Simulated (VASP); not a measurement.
A run of VASP 6.6.1 is set up as follows.

File INCAR:

```
PREC = Accurate
ENCUT = 520
EDIFF = 1E-6
ISMEAR = 0
SIGMA = 0.03
LREAL = F
LASPH = T
NELM = 100
ALGO = Normal
ISIF = 2
LWAVE = F
LCHARG = F
GGA = PS
IVDW = 12
NBANDS = 16
```

Contents of KPOINTS:

```
Automatic mesh
0
Gamma
  12 12 8
```

The input POSCAR:

```
Se
1.0
    3.8027789001      0.0000000000      0.0000000000
   -1.9013894501      3.2933031325      0.0000000000
    0.0000000000      0.0000000000      5.3657210281
Se
3
Direct
    0.2181741568      0.0000000000      0.3333333333
    0.0000000000      0.2181741568      0.6666666667
    0.7818258432      0.7818258432      0.0000000000
```

Potentials or basis: VASP PAW PBE potentials, release 64 (Se).

Run with:

```sh
$ cat potpaw_PBE.64/Se/POTCAR > POTCAR
$ mpirun -np 1 vasp_std > vasp.out
```

Problem. Estimate the largest force.

Solution. 2.093 eV/Å.

Problem. Predict the band gap on the k mesh.

Solution. Zero (filled and empty bands touch).

Problem. Estimate the dispersion energy per atom.

Solution. -0.336 eV.

Forces on the atoms (eV/Å):
```
Se   2.093  0.000  0.000
Se  -1.046  1.813  0.000
Se  -1.046 -1.813  0.000
```

Caveat: the PAW data sets were made with another functional, which shifts forces and pressure a little.

Cost: the PBEsol+D3(BJ) single point behind this (3 atoms in its input) took 36 s (wall time) on one MPI rank of Intel Xeon 6975P-C (Granite Rapids). The host was shared, so the time is rough.
